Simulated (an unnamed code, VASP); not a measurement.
**CdTe in VASP and in the unnamed code**

The input POSCAR:

```
CdTe
1.0
    0.0000000000      3.1072325060      3.1072325060
    3.1072325060      0.0000000000      3.1072325060
    3.1072325060      3.1072325060      0.0000000000
Cd Te
1 1
Direct
    0.0000000000      0.0000000000      0.0000000000
    0.2500000000      0.2500000000      0.2500000000
```

File INCAR.step1:

```
ALGO = Normal ; EDIFF = 1E-4
ENCUT = 600 ; GGA = PE
ISMEAR = -1 ; LASPH = True
LCHARG = False ; LREAL = False
LWAVE = True ; NELM = 60
PREC = Accurate ; SIGMA = 0.02
```

INCAR.step2

```
ALGO = Normal ; EDIFF = 1E-6
EDIFFG = -0.005 ; ENCUT = 600
IBRION = 2 ; ISIF = 3
ISMEAR = -1 ; ISTART = 1
LASPH = True ; LCHARG = False
LMIXTAU = True ; LREAL = False
LWAVE = False ; METAGGA = R2SCAN
NELM = 60 ; NSW = 60
PREC = Accurate ; SIGMA = 0.02
```

File KPOINTS:

```
k-points
0
Gamma
  9 9 9
```

Input for the unnamed code:

```yaml
crystal:
  lattice:
    - [0.0, 3.107232506, 3.107232506]
    - [3.107232506, 0.0, 3.107232506]
    - [3.107232506, 3.107232506, 0.0]
  atoms:
    - { symbol: Cd, position: [0.0, 0.0, 0.0] }
    - { symbol: Te, position: [0.25, 0.25, 0.25] }
kpoints:
  mp_grid: { grid: [9, 9, 9] }
scf:
  occupations: { method: fermi_dirac, width: 0.02 }
hamiltonian:
  xc: r2scan
  pseudopotentials: { kind: paw }
output:
  forces: true
  stress: true
  write_density: true
  write_potential: true
  elf: true
  volumetric_format: npy
relax:
  f_tol: 0.005
  max_steps: 40
  cell: {}
```

Alike in both runs: task relaxation of cell and atoms; functional r2SCAN; k mesh 9 × 9 × 9; occupations fermi-dirac, width 0.02 eV; no spin polarisation.

```csv
,VASP,unnamed code
version,VASP 6.6.1,unnamed code
potentials or method,"VASP PAW PBE potentials, release 64 (Cd, Te)","PAW with the unnamed code's default frozen-core files, scalar-relativistic"
plane-wave cutoff (eV),600,500
valence electrons in the cell,18,36
```

|  | VASP | unnamed code | unnamed code less VASP |
| --- | --- | --- | --- |
| gap on the k mesh at the Fermi level, each at its own relaxed structure (eV) | 1.15 | 1.17 | +0.017 |
| relaxed volume (Å³/atom) | 35.31 | 35.21 | -0.102 |
| relaxed cell length with the largest relative difference (Å) | 4.640 | 4.635 | -0.0045 |

VASP's potentials were made for PBE, not for r2SCAN. VASP's potentials hold 18 valence electrons a cell and the unnamed code's 36, so a difference there can come from the potentials and not from the codes.

Spin-orbit coupling is off throughout. Noted on VASP's run: the volume moved by over 15 %.

How long it took:

|  | VASP | unnamed code |
| --- | --- | --- |
| wall time | not given | 19 s |
| run on | 1 core | 2 threads |
| processor | Intel Xeon 8259CL | Intel Xeon 6975P-C (Granite Rapids) |
| launch command | `mpirun -np 1 vasp_std > vasp.out` | `dft run input.yaml --threads 2 --pin off --max-ram 4096MiB --backend cpu --events-out ev --progress --plain --runs-dir out` |

Each time is that of a single run on a host shared with other jobs, which can slow it. The unnamed code's time covers its whole relaxation, of 5 steps. The unnamed code was a development build.
